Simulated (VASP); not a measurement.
A run of VASP 6.6.1 is set up as follows.

Contents of INCAR:

```
PREC = Accurate
ENCUT = 520
EDIFF = 1E-6
ISMEAR = 0
SIGMA = 0.1
LREAL = F
LASPH = T
NELM = 150
ALGO = Normal
ISIF = 2
LWAVE = F
LCHARG = F
ISPIN = 2
MAGMOM = 1 1 1 0 0 0
LORBIT = 11
LMAXMIX = 4
GGA = PE
NBANDS = 37
```

The input KPOINTS:

```
Automatic mesh
0
Gamma
  4 4 4
```

The input POSCAR:

```
Pd2PtS3
1.0
   -2.9420465800      2.9420465800      3.9662751900
    2.9420465800     -2.9420465800      3.9662751900
    2.9420465800      2.9420465800     -3.9662751900
Pd Pt S
2 1 3
Direct
    0.7500000000      0.2500000000      0.5000000000
    0.2500000000      0.7500000000      0.5000000000
    0.5000000000      0.5000000000      0.0000000000
    0.5000000000      0.0000000000      0.5000000000
    0.0000000000      0.5000000000      0.5000000000
    0.0000000000      0.0000000000      0.0000000000
```

Potentials or basis: VASP PAW PBE potentials, release 64 (Pd, Pt, S).

Run with:

```console
$ cat potpaw_PBE.64/Pd/POTCAR potpaw_PBE.64/Pt/POTCAR potpaw_PBE.64/S/POTCAR > POTCAR
$ mpirun -np 1 vasp_std > vasp.out
```

Task: Estimate the band gap on the k mesh.

Result: Zero (filled and empty bands overlap).

Task: What does it give for the net moment?

Result: -0.01 μB per cell.

Task: Predict the pressure.

Result: 7.6 GPa.

Stress tensor (GPa, compression positive):
```
-12.29   0.00   0.00
  0.00 -12.29   0.00
  0.00   0.00  47.51
```

Caveat: the stress differs along the axes, from -12 to 48 GPa; spin-orbit coupling is left out, which moves the levels of the heavy elements.

Cost: the PBE single point behind this (6 atoms in its input) took 1.7 min of wall time on one MPI rank of Intel Xeon 6975P-C (Granite Rapids). The host was shared with other jobs, which can slow a run.
